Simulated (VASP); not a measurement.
A run of VASP 6.6.1 is set up as follows.

Contents of INCAR:

```
SYSTEM = CsCaH3
PREC = Accurate
ENCUT = 500
EDIFF = 1E-6
ISMEAR = -1
SIGMA = 0.02
LREAL = .False.
LASPH = .True.
NELM = 120
ALGO = Normal
ISIF = 2
LWAVE = .False.
LCHARG = .False.
GGA = CA
NBANDS = 19
GGA_COMPAT = .False.
```

File KPOINTS:

```
Automatic mesh
0
Gamma
  4 4 4
  0 0 0
```

Contents of POSCAR:

```
CsCaH3
1.0
    4.6211860000      0.0000000000      0.0000000000
    0.0000000000      4.6211860000      0.0000000000
    0.0000000000      0.0000000000      4.6211860000
Cs Ca H
1 1 3
Direct
    0.0000000000      0.0000000000      0.0000000000
    0.5000000000      0.5000000000      0.5000000000
    0.5000000000      0.0000000000      0.5000000000
    0.0000000000      0.5000000000      0.5000000000
    0.5000000000      0.5000000000      0.0000000000
```

Potentials or basis: VASP PAW LDA potentials, release 64 (Cs_sv, Ca_sv, H).

Run with:

```sh
$ cat potpaw_LDA.64/Cs_sv/POTCAR potpaw_LDA.64/Ca_sv/POTCAR potpaw_LDA.64/H/POTCAR > POTCAR
$ mpirun -np 1 vasp_std > vasp.out
```

**Question.** What does it give for the band gap on the k mesh?

**Answer.** 2.79 eV.

**Question.** What does it give for the pressure?

**Answer.** -2.3 GPa.

Caveat: spin-orbit coupling is left out, which moves the levels of the heavy elements. A k mesh can miss the band edges.

Timing: the LDA single point behind this (5 atoms in its input) needed 22 s (wall time) on one MPI rank of Intel Xeon (Emerald Rapids). The host was shared with other jobs.
